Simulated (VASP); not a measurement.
# HgC2S2N2 (C2/m) in VASP: single point with PBE

Aim: the single point of HgC2S2N2 with PBE.

Everything below comes from runs of VASP 6.6.1. Logs are shortened: lines on timing, memory, paths and dates and some standing lists are left out, and cuts for length are marked.

### Step 1. The cell of the first run

The structure is monoclinic, space group C2/m (No. 12). The conventional cell has a = 10.731 Å, b = 3.946 Å, c = 6.335 Å, α = 90.00°, β = 93.95°, γ = 90.00°. Within 3.2 Å of Hg (site symmetry 2/m) lie 2 S at 2.43 Å and 4 N at 2.68 Å and 2 C at 3.08 Å. C (site symmetry m) has 1 N at 1.17 Å and 1 S at 1.65 Å within 1.7 Å. Within 2.2 Å of S (site symmetry m) lie 1 C at 1.65 Å. Within 1.6 Å of N (site symmetry m) lie 1 C at 1.17 Å.

### Step 2. Single point, PBE, non-collinear spin, zero start, spin-orbit coupling

Contents of INCAR:

```
SYSTEM = HgC2S2N2
PREC = Accurate
ENCUT = 520
EDIFF = 1E-6
ISMEAR = 0
SIGMA = 0.01
LREAL = .False.
LASPH = .True.
NELM = 150
ALGO = Normal
ISIF = 2
LWAVE = .False.
LCHARG = .True.
MAGMOM = 0 0 0 0 0 0 0 0 0 0 0 0 0 0 0 0 0 0 0 0 0
LORBIT = 11
LSORBIT = .True.
GGA_COMPAT = .False.
LORBMOM = .True.
GGA = PE
LVHAR = .True.
NBANDS = 59
KPAR = 4
```

Contents of KPOINTS:

```
Automatic mesh
0
Gamma
  8 8 4
  0 0 0
```

Contents of POSCAR:

```
HgC2S2N2
1.0
    5.3651968514     -1.9730271379      0.0625670135
    5.3651968514      1.9730271379      0.0625670135
   -0.5104669066      0.0000000000      6.3146240580
Hg C S N
1 2 2 2
Direct
    0.0000000000      0.0000000000      0.0000000000
    0.2647301866      0.2647301866      0.2226559384
    0.7352698134      0.7352698134      0.7773440616
    0.1295125221      0.1295125221      0.3309484832
    0.8704874779      0.8704874779      0.6690515168
    0.3623912697      0.3623912697      0.1508429785
    0.6376087303      0.6376087303      0.8491570215
```

Potentials or basis: VASP PAW PBE potentials, release 64 (Hg, C, S, N).

Started as:

```bash
$ cat potpaw_PBE.64/Hg/POTCAR potpaw_PBE.64/C/POTCAR potpaw_PBE.64/S/POTCAR potpaw_PBE.64/N/POTCAR > POTCAR
$ mpirun -np 4 vasp_ncl > vasp.out
```

OUTCAR:

```text
SYSTEM = HgC2S2N2
   PREC = Accurate
   ENCUT = 520
   EDIFF = 1E-6
   ISMEAR = 0
   LREAL = .False.
   LASPH = .True.
   NELM = 150
   ISIF = 2
   LORBIT = 11
   LSORBIT = .True.
   GGA = PE

 ion  position               nearest neighbor table
   1  0.000  0.000  0.000-   4 2.43   5 2.43   7 2.68   7 2.68   6 2.68   6 2.68
   2  0.265  0.265  0.223-   6 1.17   4 1.65
   3  0.735  0.735  0.777-   7 1.17   5 1.65
   4  0.130  0.130  0.331-   2 1.65   1 2.43
   5  0.870  0.870  0.669-   3 1.65   1 2.43
   6  0.362  0.362  0.151-   2 1.17   1 2.68   1 2.68
   7  0.638  0.638  0.849-   3 1.17   1 2.68   1 2.68

  LATTYP: Found a base centered monoclinic cell.
 ALAT       =    10.7311233122
 B/A-ratio  =     0.3677205229
 C/A-ratio  =     0.5903597463
 COS(beta)  =    -0.0689475801

  Lattice vectors:

 A1 = (   5.3651968514,  -1.9730271379,   0.0625670135)
 A2 = (   5.3651968514,   1.9730271379,   0.0625670135)
 A3 = (  -0.5104669066,   0.0000000000,   6.3146240580)

Analysis of symmetry for initial positions (statically):
=====================================================================
 Subroutine PRICEL returns:
 Original cell was already a primitive cell.

 Routine SETGRP: Setting up the symmetry group for a
 base centered monoclinic supercell.

 Subroutine GETGRP returns: Found  4 space group operations
 (whereof  4 operations were pure point group operations)
 out of a pool of  4 trial point group operations.

The static configuration has the point symmetry C_2h.

Analysis of symmetry for dynamics (positions and initial velocities):
=====================================================================
 Subroutine PRICEL returns:
 Original cell was already a primitive cell.

 Routine SETGRP: Setting up the symmetry group for a
 base centered monoclinic supercell.

 Subroutine GETGRP returns: Found  4 space group operations
 (whereof  4 operations were pure point group operations)
 out of a pool of  4 trial point group operations.

The dynamic configuration has the point symmetry C_2h.

Analysis of structural, dynamic, and magnetic symmetry:
=====================================================================
 Subroutine PRICEL returns:
 Original cell was already a primitive cell.

 Routine SETGRP: Setting up the symmetry group for a
 base centered monoclinic supercell.

 Subroutine GETGRP returns: Found  4 space group operations
 (whereof  4 operations were pure point group operations)
 out of a pool of  4 trial point group operations.

The overall configuration has the point symmetry C_2h.

 Subroutine INISYM returns: Found  4 space group operations
 (whereof  4 operations are pure point group operations),
 and found     1 'primitive' translations

----------------------------------------------------------------------------------------

                                     Primitive cell

  volume of cell :     133.8152

  direct lattice vectors                    reciprocal lattice vectors
     5.365196851 -1.973027138  0.062567014     0.093105454 -0.253417700  0.007526537
     5.365196851  1.973027138  0.062567014     0.093105454  0.253417700  0.007526537
    -0.510466907  0.000000000  6.314624058    -0.001845028  0.000000000  0.158213405

  length of vectors
     5.716824991  5.716824991  6.335223237     0.270084811  0.270084811  0.158224163

  position of ions in fractional coordinates (direct lattice)
     0.000000000  0.000000000  0.000000000
     0.264730187  0.264730187  0.222655938
     0.735269813  0.735269813  0.777344062
     0.129512522  0.129512522  0.330948483
     0.870487478  0.870487478  0.669051517
     0.362391270  0.362391270  0.150842979
     0.637608730  0.637608730  0.849157021

  ion indices of the primitive-cell ions
   primitive index   ion index
                 1           1
                 2           2
                 3           3
                 4           4
                 5           5
                 6           6
                 7           7

----------------------------------------------------------------------------------------

 KPOINTS: Automatic mesh

Automatic generation of k-mesh.
 Grid dimensions read from file:
 generate k-points for:    8    8    4

 Generating k-lattice:

  Cartesian coordinates                     Fractional coordinates (reciprocal lattice)
     0.011638182 -0.031677213  0.000940817     0.125000000 -0.000000000 -0.000000000
     0.011638182  0.031677213  0.000940817    -0.000000000  0.125000000 -0.000000000
    -0.000461257  0.000000000  0.039553351    -0.000000000 -0.000000000  0.250000000

  Length of vectors
     0.033760601  0.033760601  0.039556041

[... 92 lines left out ...]

 number of electron      42.0000003 magnetization      -0.0000000      0.0000000     -0.0000000

 number of electron      42.0000003 magnetization       0.0000000      0.0000000     -0.0000000

 Free energy of the ion-electron system (eV)
  ---------------------------------------------------
  ext. energy  EPLUGINS =         0.00000000
  ---------------------------------------------------
  free energy    TOTEN  =       -41.50568491 eV

  energy without entropy =      -41.50568491  energy(sigma->0) =      -41.50568491

 E-fermi :   0.6216     XC(G=0):  -8.5556

 val. band max:        0.5333214963   @ k =   0.5000   0.5000   0.0000
 cond. band min:       2.8181408300   @ k =   0.0000   0.0000   0.0000
 fundamental gap:      2.2848193337
 Fermi energy:         0.6216060854

 k-point     1 :       0.0000    0.0000    0.0000
  band No.  band energies     occupation
      1     -16.9879      1.00000
      2     -16.9879      1.00000
      3     -16.7464      1.00000
      4     -16.7464      1.00000
      5     -13.5092      1.00000
      6     -13.5092      1.00000
[... 1357 lines left out ...]
     53       6.7864      0.00000
     54       6.7864      0.00000

 [... further k-points ...]

 [bands above 54 left out]

------------------------ aborting loop because EDIFF is reached ----------------------------------------

  FORCE on cell =-STRESS in cart. coord.  units (eV):
  Direction    XX          YY          ZZ          XY          YZ          ZX
  --------------------------------------------------------------------------------------
  -------------------------------------------------------------------------------------
  Total        4.0723679      1.9011861      2.3247713      0.0000000      0.0000000     -0.7792657
  in kB       48.7587031     22.7630139     27.8346258      0.0000000      0.0000000     -9.3301947
  external PRESSURE =      33.1187809 kB  Pullay stress =       0.0000000 kB

 VOLUME and BASIS-vectors are now :
 -----------------------------------------------------------------------------
  energy-cutoff  :      520.00
  volume of cell :      133.82
      direct lattice vectors                 reciprocal lattice vectors
     5.365196851 -1.973027138  0.062567014     0.093105454 -0.253417700  0.007526537
     5.365196851  1.973027138  0.062567014     0.093105454  0.253417700  0.007526537
    -0.510466907  0.000000000  6.314624058    -0.001845028  0.000000000  0.158213405

 POSITION                                       TOTAL-FORCE (eV/Angst)
 -----------------------------------------------------------------------------------
      0.00000      0.00000      0.00000        -0.000000      0.000000      0.000000
      2.72700      0.00000      1.43912        -0.978859      0.000000      0.430159
      7.49293      0.00000      5.00064         0.978859      0.000000     -0.430159
      1.22078      0.00000      2.10602         0.034699      0.000000      0.069408
      8.99914      0.00000      4.33374        -0.034699      0.000000     -0.069408
      3.81160      0.00000      0.99786         0.949842      0.000000     -0.350404
      6.40833      0.00000      5.44189        -0.949842      0.000000      0.350404
 -----------------------------------------------------------------------------------
    total drift:                                0.000000      0.000000      0.000000

  FREE ENERGIE OF THE ION-ELECTRON SYSTEM (eV)
  ---------------------------------------------------
  free  energy   TOTEN  =       -41.5056849119 eV

  energy  without entropy=      -41.5056849119  energy(sigma->0) =      -41.50568491

 orbital moment (x)

 # of ion     p       d       tot
 ----------------------------------------
  1         0.000   0.000   0.000
  2         0.000   0.000   0.000
  3         0.000   0.000   0.000
  4         0.000   0.000   0.000
  5         0.000   0.000   0.000
  6         0.000   0.000   0.000
  7         0.000   0.000   0.000
 ----------------------------------------
            0.000   0.000   0.000

 orbital moment (y)

 # of ion     p       d       tot
 ----------------------------------------
  1        -0.000  -0.000  -0.000
  2         0.000   0.000   0.000
  3         0.000   0.000   0.000
  4         0.000   0.000   0.000
  5         0.000   0.000   0.000
  6        -0.000   0.000  -0.000
  7        -0.000   0.000  -0.000
 ----------------------------------------
           -0.000  -0.000  -0.000

 orbital moment (z)

 # of ion     p       d       tot
 ----------------------------------------
  1         0.000   0.000   0.000
  2         0.000   0.000   0.000
  3         0.000   0.000   0.000
  4         0.000   0.000   0.000
  5         0.000   0.000   0.000
  6         0.000   0.000   0.000
  7         0.000   0.000   0.000
 ----------------------------------------
            0.000   0.000   0.000

 Spin-Orbit-Coupling matrix elements

 Ion:    1  E_soc:     -0.5114823
 l=   1
     0.0000000    -0.0202305    -0.0145626
    -0.0202305     0.0000000    -0.0232662
    -0.0145626    -0.0232662     0.0000000
 l=   2
     0.0000000    -0.0126817     0.0000000    -0.0133770    -0.0501981
    -0.0126817     0.0000000    -0.0397353    -0.0134744    -0.0126676
     0.0000000    -0.0397353     0.0000000    -0.0420252     0.0000000
    -0.0133770    -0.0134744    -0.0420252     0.0000000    -0.0135227
    -0.0501981    -0.0126676     0.0000000    -0.0135227     0.0000000
 l=   3
     0.0000000     0.0000000     0.0000000     0.0000000     0.0000000     0.0000000     0.0000000
     0.0000000     0.0000000     0.0000000     0.0000000     0.0000000     0.0000000     0.0000000
     0.0000000     0.0000000     0.0000000     0.0000000     0.0000000     0.0000000     0.0000000
     0.0000000     0.0000000     0.0000000     0.0000000     0.0000000     0.0000000     0.0000000
[... 109 lines left out ...]
 l=   2
     0.0000000     0.0000000     0.0000000     0.0000000     0.0000000
     0.0000000     0.0000000     0.0000000     0.0000000     0.0000000
     0.0000000     0.0000000     0.0000000     0.0000000     0.0000000
     0.0000000     0.0000000     0.0000000     0.0000000     0.0000000
     0.0000000     0.0000000     0.0000000     0.0000000     0.0000000
 l=   3
     0.0000000     0.0000000     0.0000000     0.0000000     0.0000000     0.0000000     0.0000000
     0.0000000     0.0000000     0.0000000     0.0000000     0.0000000     0.0000000     0.0000000
     0.0000000     0.0000000     0.0000000     0.0000000     0.0000000     0.0000000     0.0000000
     0.0000000     0.0000000     0.0000000     0.0000000     0.0000000     0.0000000     0.0000000
     0.0000000     0.0000000     0.0000000     0.0000000     0.0000000     0.0000000     0.0000000
     0.0000000     0.0000000     0.0000000     0.0000000     0.0000000     0.0000000     0.0000000
     0.0000000     0.0000000     0.0000000     0.0000000     0.0000000     0.0000000     0.0000000

 total charge

# of ion       s       p       d       tot
------------------------------------------
    1        0.676   0.317   9.424  10.418
    2        0.927   1.747   0.000   2.674
    3        0.927   1.747   0.000   2.674
    4        1.347   2.383   0.000   3.730
    5        1.347   2.383   0.000   3.730
    6        1.311   2.535   0.000   3.846
    7        1.311   2.535   0.000   3.846
--------------------------------------------------
tot          7.846  13.648   9.424  30.918

 magnetization (x)

# of ion       s       p       d       tot
------------------------------------------
    1        0.000   0.000   0.000   0.000
    2        0.000   0.000   0.000   0.000
    3        0.000   0.000   0.000   0.000
    4        0.000   0.000   0.000   0.000
    5        0.000   0.000   0.000   0.000
    6        0.000   0.000   0.000   0.000
    7        0.000   0.000   0.000   0.000
--------------------------------------------------
tot          0.000   0.000   0.000   0.000

 magnetization (y)

# of ion       s       p       d       tot
------------------------------------------
    1        0.000   0.000   0.000   0.000
    2        0.000  -0.000   0.000   0.000
    3        0.000  -0.000   0.000   0.000
    4        0.000   0.000   0.000   0.000
    5        0.000   0.000   0.000   0.000
    6        0.000  -0.000   0.000  -0.000
    7        0.000  -0.000   0.000  -0.000
--------------------------------------------------
tot          0.000  -0.000   0.000   0.000

 magnetization (z)

# of ion       s       p       d       tot
------------------------------------------
    1        0.000   0.000   0.000   0.000
    2        0.000   0.000   0.000   0.000
    3        0.000   0.000   0.000   0.000
    4        0.000   0.000   0.000   0.000
    5        0.000   0.000   0.000   0.000
    6        0.000   0.000   0.000   0.000
    7        0.000   0.000   0.000   0.000
--------------------------------------------------
tot          0.000   0.000   0.000   0.000
```

Wall time 8.7 min (4 MPI ranks of Intel Xeon Platinum 8375C at 2.90GHz (Ice Lake), shared host); peak memory 1.4 GiB.

Results:

| Item | Value |
| --- | --- |
| Free energy | -41.5057 eV |
| Pressure | 3.3 GPa |
| Largest force | 1.069 eV/Å |
| Net moment | 0.00 μB per cell |
| Valence electrons inside the program's atomic spheres | Hg 10.42; C 2.67; S 3.73; N 3.85 |

Forces in eV/Å, atoms in the order of the input:
```
Hg   0.000  0.000  0.000
C   -0.979  0.000  0.430
C    0.979  0.000 -0.430
S    0.035  0.000  0.069
S   -0.035  0.000 -0.069
N    0.950  0.000 -0.350
N   -0.950  0.000  0.350
```

Moments on the atoms (μB; x, y, z):
```
Hg  0.00 0.00 0.00
C   0.00 0.00 0.00
C   0.00 0.00 0.00
S   0.00 0.00 0.00
S   0.00 0.00 0.00
N   0.00 0.00 0.00
N   0.00 0.00 0.00
```

Caveat: the cell stands under pressure; forces of over 1 eV/Å act on the atoms, so gaps and moduli don't describe the material at rest.
